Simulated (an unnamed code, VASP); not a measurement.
## SnSe2: VASP beside the unnamed code

INCAR

```
SYSTEM = SnSe2
PREC = Accurate ; ENCUT = 520
EDIFF = 1E-6 ; ISMEAR = 0
SIGMA = 0.03 ; LREAL = .FALSE.
LASPH = .TRUE. ; NELM = 80
ALGO = Normal ; ISIF = 2
LWAVE = .FALSE. ; LCHARG = .FALSE.
GGA = PE ; IVDW = 12
NBANDS = 35
```

Contents of KPOINTS:

```
regular mesh
0
G
  10 10 3
  0 0 0
```

File POSCAR:

```
SnSe2
1.0
   -3.8390485956      0.0000000000      0.0000000000
   -1.9195242978     -3.3247136102      0.0000000000
    0.0000000000      0.0000000000     11.8732622210
Sn Se
2 4
Direct
    0.0000000000      0.0000000000      0.7594750708
    0.0000000000      0.0000000000      0.2531583569
    0.3333333333      0.3333333333      0.8937264644
    0.3333333333      0.3333333333      0.3874097505
    0.6666666667      0.6666666667      0.1189069633
    0.6666666667      0.6666666667      0.6252236772
```

Input for the unnamed code:

```yaml
crystal:
  lattice:
    - [-3.8390485956, 0.0, 0.0]
    - [-1.9195242978, -3.3247136102, 0.0]
    - [0.0, 0.0, 11.873262221]
  atoms:
    - { symbol: Sn, position: [0.0, 0.0, 0.7594750708] }
    - { symbol: Sn, position: [0.0, 0.0, 0.2531583569] }
    - { symbol: Se, position: [0.3333333333, 0.3333333333, 0.8937264644] }
    - { symbol: Se, position: [0.3333333333, 0.3333333333, 0.3874097505] }
    - { symbol: Se, position: [0.6666666667, 0.6666666667, 0.1189069633] }
    - { symbol: Se, position: [0.6666666667, 0.6666666667, 0.6252236772] }
basis:
  ecutwfc: 420
kpoints:
  mp_grid: { grid: [10, 10, 3] }
hamiltonian:
  xc: pbe
  dispersion: d3bj
scf:
  occupations: { method: gaussian, width: 0.03 }
output:
  forces: true
  stress: true
  eigenvalues: true
```

Alike in both runs: task single point; functional PBE; dispersion D3(BJ); k mesh 10 × 10 × 3; occupations gaussian, width 0.03 eV; no spin polarisation.

|  | VASP | unnamed code |
| --- | --- | --- |
| version | VASP 6.6.1 | unnamed code |
| potentials or method | VASP PAW PBE potentials, release 64 (Sn_d, Se) | scalar-relativistic, plane waves, PAW |
| plane-wave cutoff (eV) | 520 | 420 |
| valence electrons in the cell | 52 | 92 |

The unnamed code gave:

```
gap on the k mesh at the Fermi level (eV) : 0.30
least direct gap on the mesh (eV)         : 0.76
pressure (GPa)                            : 0.2
rms of the force components (eV/Å)        : 0.018
```

Task: Which values does VASP return?

Result: gap on the k mesh at the Fermi level (eV): 0.30; least direct gap on the mesh (eV): 0.74; pressure (GPa): 0.3; rms of the force components (eV/Å): 0.014.

Atom by atom the forces differ by 0.007 eV/Å (rms over components). VASP's potentials hold 52 valence electrons a cell and the unnamed code's 92, so a difference there can come from the potentials and not from the codes.

Cost of the runs:

- unnamed code: 11 s of wall time on 2 threads of an Intel Xeon Platinum 8259CL (Skylake/Cascade Lake), started by `dft run input.yaml --threads 2 --pin off --max-ram 5120MiB --backend cpu --events-out ev --progress --plain --runs-dir out`.

Each run was timed once on a host shared with other jobs, which can slow it. A time includes anything else that the run computed. The unnamed code was a development build. These times show the scale of the cost.
